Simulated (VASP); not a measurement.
# LiSc12 (a cell with a defect) in VASP: single point with PBE

Aim: the single point of LiSc12 (a cell with a defect) with PBE.

Program: VASP 6.6.1. These are calculated values, not measurements. Logs are shortened: lines on timing, memory, paths and dates and some standing lists are left out, and cuts for length are marked.

### 1 The cell of the first run

The cell holds a defect, 13 atoms: a = 6.620 Å, b = 9.930 Å, c = 5.276 Å, α = 90.00°, β = 90.00°, γ = 120.00°.

### 2 Single point, PBE

The input, INCAR:

```
SYSTEM = LiSc12
ALGO     = Normal         ! electronic algorithm
EDIFF    = 1E-6           ! SCF threshold, eV
ENCUT    = 520            ! plane-wave cutoff, eV
GGA      = PE             ! functional
ISIF     = 2              ! what is computed and relaxed
ISMEAR   = -1             ! smearing method
LASPH    = .TRUE.         ! aspherical terms in the spheres
LCHARG   = .FALSE.        ! write CHGCAR
LREAL    = .FALSE.        ! projectors in reciprocal space
LWAVE    = .FALSE.        ! write WAVECAR
NBANDS   = 80             ! bands
NELM     = 60             ! most SCF steps
PREC     = Accurate       ! precision mode
SIGMA    = 0.05           ! smearing width, eV
```

The input, KPOINTS:

```
k-points
0
G
  4 3 4
  0 0 0
```

The input, POSCAR:

```
LiSc12
1.0
    6.6200000000      0.0000000000      0.0000000000
   -4.9650000000      8.5996320000      0.0000000000
    0.0000000000      0.0000000000      5.2761400000
Sc Li
12 1
Direct
   -0.0053180686     -0.0130536385      0.0248660791
    0.1558512577      0.2160310139      0.5197729712
    0.0134447354      0.3456244583      0.0187167707
    0.1702915274      0.5559288954      0.5151211795
   -0.0609021645      0.6345746802      0.0062306377
    0.1697414584      0.8910582424      0.5248021257
    0.5523438972      0.0534064074      0.0132764543
    0.6779571548      0.2341898408      0.5152929613
    0.4867521913      0.3268084438      0.0138318633
    0.6576090712      0.5485842913      0.5073126758
    0.5146281997      0.6394768915      0.0059333397
    0.6697294242      0.8874249384      0.5226288583
    0.3376229057      0.7886965949      1.0540134034
```

Potentials or basis: VASP PAW PBE potentials, release 64 (Sc_sv, Li_sv).

Run with:

```console
cat potpaw_PBE.64/Sc_sv/POTCAR potpaw_PBE.64/Li_sv/POTCAR > POTCAR
mpirun -np 1 vasp_std > vasp.out
```

OUTCAR:

```text
SYSTEM = LiSc12
   EDIFF = 1E-6
   ENCUT = 520
   GGA = PE
   ISIF = 2
   ISMEAR = -1
   LASPH = .TRUE.
   LREAL = .FALSE.
   NELM = 60
   PREC = Accurate

 ion  position               nearest neighbor table
   1  0.995  0.987  0.025-   6 3.21   6 3.21  12 3.22  12 3.24   2 3.27   7 3.31   2 3.31   9 3.32
                            11 3.32   5 3.33   7 3.41
   2  0.156  0.216  0.520-   9 3.22  12 3.24   8 3.26   3 3.27   1 3.27   6 3.27   9 3.27   3 3.28
                            10 3.31   1 3.31   4 3.33   8 3.37
   3  0.013  0.346  0.019-   7 2.98  11 3.14   5 3.15   4 3.18   4 3.21   9 3.23   8 3.25   2 3.27
                             2 3.28   8 3.28   9 3.40
   4  0.170  0.556  0.515-   3 3.18   3 3.21   8 3.23  10 3.26  11 3.27   5 3.30  12 3.30   2 3.33
                             6 3.33  11 3.35  10 3.36   5 3.37
   5  0.939  0.635  0.006-  13 2.31  11 2.83   9 3.03  10 3.09  10 3.10   3 3.15   4 3.30   1 3.33
                             4 3.37   6 3.37
   6  0.170  0.891  0.525-   1 3.21   1 3.21   2 3.27  12 3.29  12 3.33   4 3.33   5 3.37   8 3.39
                            10 3.40   7 3.40
   7  0.552  0.053  0.013-  13 2.29   9 2.96   3 2.98   8 3.05   8 3.07   1 3.31  12 3.36   6 3.40
                             1 3.41
   8  0.678  0.234  0.515-   7 3.05   7 3.07  10 3.19   4 3.23   9 3.25   3 3.25   2 3.26   9 3.26
                             3 3.28   2 3.37   6 3.39  12 3.42
   9  0.487  0.327  0.014-   7 2.96  11 3.02   5 3.03   2 3.22  10 3.23   3 3.23   8 3.25   8 3.26
                             2 3.27  10 3.28   1 3.32   3 3.40
  10  0.658  0.549  0.507-  11 3.08   5 3.09  11 3.09   5 3.10   8 3.19   9 3.23   4 3.26   9 3.28
                             2 3.31  12 3.33   4 3.36   6 3.40
  11  0.515  0.639  0.006-  13 2.32   5 2.83   9 3.02  10 3.08  10 3.09   3 3.14   4 3.27   1 3.32
                            12 3.33   4 3.35
  12  0.670  0.887  0.523-   1 3.22   1 3.24   2 3.24   6 3.29   4 3.30  10 3.33   6 3.33  11 3.33
                             7 3.36   8 3.42
  13  0.338  0.789  0.054-   7 2.29   5 2.31  11 2.32

  LATTYP: Found a simple monoclinic cell.
 ALAT       =     6.6200000000
 B/A-ratio  =     0.7970000000
 C/A-ratio  =     1.3228756170
 COS(beta)  =    -0.1889822420

  Lattice vectors:

 A1 = (   6.6200000000,   0.0000000000,   0.0000000000)
 A2 = (   0.0000000000,   0.0000000000,   5.2761400000)
 A3 = (  -1.6550000000,  -8.5996320000,   0.0000000000)

Analysis of symmetry for initial positions (statically):
=====================================================================
 Subroutine PRICEL returns:
 Original cell was already a primitive cell.

 Routine SETGRP: Setting up the symmetry group for a
 simple monoclinic supercell.

 Subroutine GETGRP returns: Found  1 space group operations
 (whereof  1 operations were pure point group operations)
 out of a pool of  4 trial point group operations.

The static configuration has the point symmetry C_1 .

Analysis of symmetry for dynamics (positions and initial velocities):
=====================================================================
 Subroutine PRICEL returns:
 Original cell was already a primitive cell.

 Routine SETGRP: Setting up the symmetry group for a
 simple monoclinic supercell.

 Subroutine GETGRP returns: Found  1 space group operations
 (whereof  1 operations were pure point group operations)
 out of a pool of  4 trial point group operations.

The dynamic configuration has the point symmetry C_1 .

 Subroutine INISYM returns: Found  1 space group operations
 (whereof  1 operations are pure point group operations),
 and found     1 'primitive' translations

----------------------------------------------------------------------------------------

                                     Primitive cell

  volume of cell :     300.3683

  direct lattice vectors                    reciprocal lattice vectors
     6.620000000  0.000000000  0.000000000     0.151057402  0.087213034  0.000000000
    -4.965000000  8.599632000  0.000000000     0.000000000  0.116284046  0.000000000
     0.000000000  0.000000000  5.276140000     0.000000000  0.000000000  0.189532499

[... 40 lines left out ...]
 generate k-points for:    4    3    4

 Generating k-lattice:

  Cartesian coordinates                     Fractional coordinates (reciprocal lattice)
     0.037764350  0.021803259  0.000000000     0.250000000  0.000000000  0.000000000
     0.000000000  0.038761349  0.000000000     0.000000000  0.333333333  0.000000000
     0.000000000  0.000000000  0.047383125     0.000000000  0.000000000  0.250000000

  Length of vectors
     0.043606516  0.038761349  0.047383125

  Shift w.r.t. Gamma in fractional coordinates (k-lattice)
     0.000000000  0.000000000  0.000000000

 Subroutine IBZKPT returns following result:
 ===========================================

 Found     26 irreducible k-points:

 Following reciprocal coordinates:
            Coordinates               Weight
  0.000000  0.000000  0.000000      1.000000
  0.250000  0.000000  0.000000      2.000000
  0.500000  0.000000  0.000000      1.000000
  0.000000  0.333333  0.000000      2.000000
  0.250000  0.333333  0.000000      2.000000
  0.500000  0.333333  0.000000      2.000000
[... 16 lines left out ...]
  0.000000  0.333333  0.500000      2.000000
  0.250000  0.333333  0.500000      2.000000
 [... further k-points ...]
   k-points           NKPTS =     26   k-points in BZ     NKDIM =     26   number of bands    NBANDS=     80
   number of dos      NEDOS =    301   number of ions     NIONS =     13
   total plane-waves  NPLWV = 160000
   dimension x,y,z NGX =    50 NGY =   80 NGZ =   40
   dimension x,y,z NGXF=   100 NGYF=  160 NGZF=   80
   ions per type =              12   1
   NGX,Y,Z   is equivalent  to a cutoff of  12.56, 13.39, 12.60 a.u.
   NGXF,Y,Z  is equivalent  to a cutoff of  25.11, 26.79, 25.21 a.u.
 SYSTEM =  LiSc12
   PREC   = accura    normal or accurate (medium, high low for compatibility)
   ISTART =      0    job   : 0-new  1-cont  2-samecut
   ICHARG =      2    charge: 1-file 2-atom 10-const
   ISPIN  =      1    spin polarized calculation?
   LNONCOLLINEAR =      F non collinear calculations
   LSORBIT =      F    spin-orbit coupling
   LASPH  =      T    aspherical Exc in radial PAW
   ENCUT  =  520.0 eV  38.22 Ry    6.18 a.u.  12.31 18.46  9.81*2*pi/ulx,y,z
   NELM   =     60;   NELMIN=  2; NELMDL= -5     # of ELM steps
   EDIFF  = 0.1E-05   stopping-criterion for ELM
   LREAL  =      F    real-space projection
   EDIFFG = 0.1E-04   stopping-criterion for IOM
   NSW    =      0    number of steps for IOM
   IBRION =     -1    ionic relax: 0-MD 1-quasi-New 2-CG
   NFREE  =      0    steps in history (QN), initial steepest desc. (CG)
   ISIF   =      2    stress and relaxation
   ISYM   =      2    0-nonsym 1-usesym 2-fastsym
   POTIM  = 0.5000    time-step for ionic-motion
   TEBEG  =    0.0;   TEEND  =   0.0 temperature during run
   PSTRESS=    0.0 pullay stress
   NELECT =     135.0000    total number of electrons
   NUPDOWN=      -1.0000    fix difference up-down
   EMIN   =  10.00;   EMAX   =-10.00  energy-range for DOS
   EFERMI =   0.00;   METHOD = LEGACY
   ISMEAR =    -1;   SIGMA  =   0.05  broadening in eV -4-tet -1-fermi 0-gaus
   EFERMI_NEDOS =   21; number of points for ismear=-14 and -15
   IALGO  =     38    algorithm
   IMIX   =      4    mixing-type and parameters
     AMIX     =   0.40;   BMIX     =  1.00
     AMIX_MAG =   1.60;   BMIX_MAG =  1.00
  volume/ion in A,a.u.               =      23.11       155.92
  Fermi-wavevector in a.u.,A,eV,Ry     =   1.254011  2.369737 21.395756  1.572544
  Thomas-Fermi vector in A             =   2.387836
   LORBIT       =      0    0 simple, 1 ext, 2 COOP (PROOUT), +10 PAW based schemes
   GGA     = PE    functional components
   LHFCALC =     F    Hartree Fock is set to
   AEXX    =    0.0000 exact exchange contribution
   IVDW    =     0    specifies the selected vdW correction
   LEPSILON=     F    determine dielectric tensor
   LRPA    =     F    only Hartree local field effects (RPA)
 non-spin polarized calculation
  energy-cutoff  :      520.00
  volume of cell :      300.37
 maximum number of plane-waves:      8108
 NGX is ok and might be reduce to    50

 number of electron     135.0000005 magnetization

 Free energy of the ion-electron system (eV)
  ---------------------------------------------------
  ext. energy  EPLUGINS =         0.00000000
  ---------------------------------------------------
  free energy    TOTEN  =       -75.15195014 eV

  energy without entropy =      -74.95805052  energy(sigma->0) =      -75.05500033

 E-fermi :   3.7099     XC(G=0):  -9.9108

 val. band max:        3.7008664223   @ k =   0.0000   0.3333   0.2500
 cond. band min:       3.7129133277   @ k =   0.0000   0.0000   0.5000
 fundamental gap:      0.0120469054
 Fermi energy:         3.7099133397

 k-point     1 :       0.0000    0.0000    0.0000
  band No.  band energies     occupation
      1     -45.7947      2.00000
      2     -45.7438      2.00000
      3     -45.7107      2.00000
      4     -45.6963      2.00000
      5     -45.6734      2.00000
      6     -45.5781      2.00000
[... 1957 lines left out ...]
     78       4.6868      0.00000
     79       4.7349      0.00000

 [... further k-points ...]

 [bands above 79 left out]

------------------------ aborting loop because EDIFF is reached ----------------------------------------

  FORCE on cell =-STRESS in cart. coord.  units (eV):
  Direction    XX          YY          ZZ          XY          YZ          ZX
  --------------------------------------------------------------------------------------
  -------------------------------------------------------------------------------------
  Total        6.9474774      7.6341286     -2.3153308     -0.0114489      0.1363834     -0.0185856
  in kB       37.0581348     40.7207610    -12.3500715     -0.0610688      0.7274746     -0.0991365
  external PRESSURE =      21.8096081 kB  Pullay stress =       0.0000000 kB

 VOLUME and BASIS-vectors are now :
 -----------------------------------------------------------------------------
  energy-cutoff  :      520.00
  volume of cell :      300.37
      direct lattice vectors                 reciprocal lattice vectors
     6.620000000  0.000000000  0.000000000     0.151057402  0.087213034  0.000000000
    -4.965000000  8.599632000  0.000000000     0.000000000  0.116284046  0.000000000
     0.000000000  0.000000000  5.276140000     0.000000000  0.000000000  0.189532499

 POSITION                                       TOTAL-FORCE (eV/Angst)
 -----------------------------------------------------------------------------------
      1.68461      8.48738      0.13120        -0.002424      0.000716     -0.000529
     -0.04086      1.85779      2.74239        -0.001292      0.000176     -0.001629
     -1.62702      2.97224      0.09875         0.003782      0.003753      0.000768
     -1.63286      4.78078      2.71785         0.000248     -0.004571      0.000147
      3.06616      5.45711      0.03287         0.013582      0.004291      0.001540
     -3.30042      7.66277      2.76893        -0.001850     -0.001081     -0.001957
      3.39135      0.45928      0.07005        -0.000783      0.000310      0.002079
      3.32532      2.01395      2.71876        -0.000180     -0.002399     -0.001022
      1.59970      2.81043      0.07298        -0.004064     -0.005367      0.000232
      1.62965      4.71762      2.67665        -0.005996      0.006476     -0.001305
      0.23184      5.49927      0.03131        -0.008154      0.001884      0.002059
      0.02754      7.63153      2.75746         0.007510      0.003437      0.000875
     -1.68081      6.78250      0.28498        -0.000379     -0.007625     -0.001258
 -----------------------------------------------------------------------------------
    total drift:                                0.000157     -0.000347      0.000341

  FREE ENERGIE OF THE ION-ELECTRON SYSTEM (eV)
  ---------------------------------------------------
  free  energy   TOTEN  =       -75.1519501411 eV

  energy  without entropy=      -74.9580505151  energy(sigma->0) =      -75.05500033
```

It took 20 min on 1 thread of Intel Xeon (Emerald Rapids), shared host; peak memory 0.66 GiB.

Results:

```yaml
Free_energy: -75.1520 eV
Largest_force: 0.014 eV/Å
Band_gap_on_the_k_mesh: zero (an odd number of electrons rules out a gap without spin polarisation)
```

Forces on the atoms (eV/Å):
```
Sc  -0.002  0.001 -0.001
Sc  -0.001  0.000 -0.002
Sc   0.004  0.004  0.001
Sc   0.000 -0.005  0.000
Sc   0.014  0.004  0.002
Sc  -0.002 -0.001 -0.002
Sc  -0.001  0.000  0.002
Sc   0.000 -0.002 -0.001
Sc  -0.004 -0.005  0.000
Sc  -0.006  0.006 -0.001
Sc  -0.008  0.002  0.002
Sc   0.008  0.003  0.001
Li   0.000 -0.008 -0.001
```

Caveat: the cutoff is under 1.25 times the usual one of these potentials, so pressure, stress and relaxed cells hold a basis-set (Pulay) error.
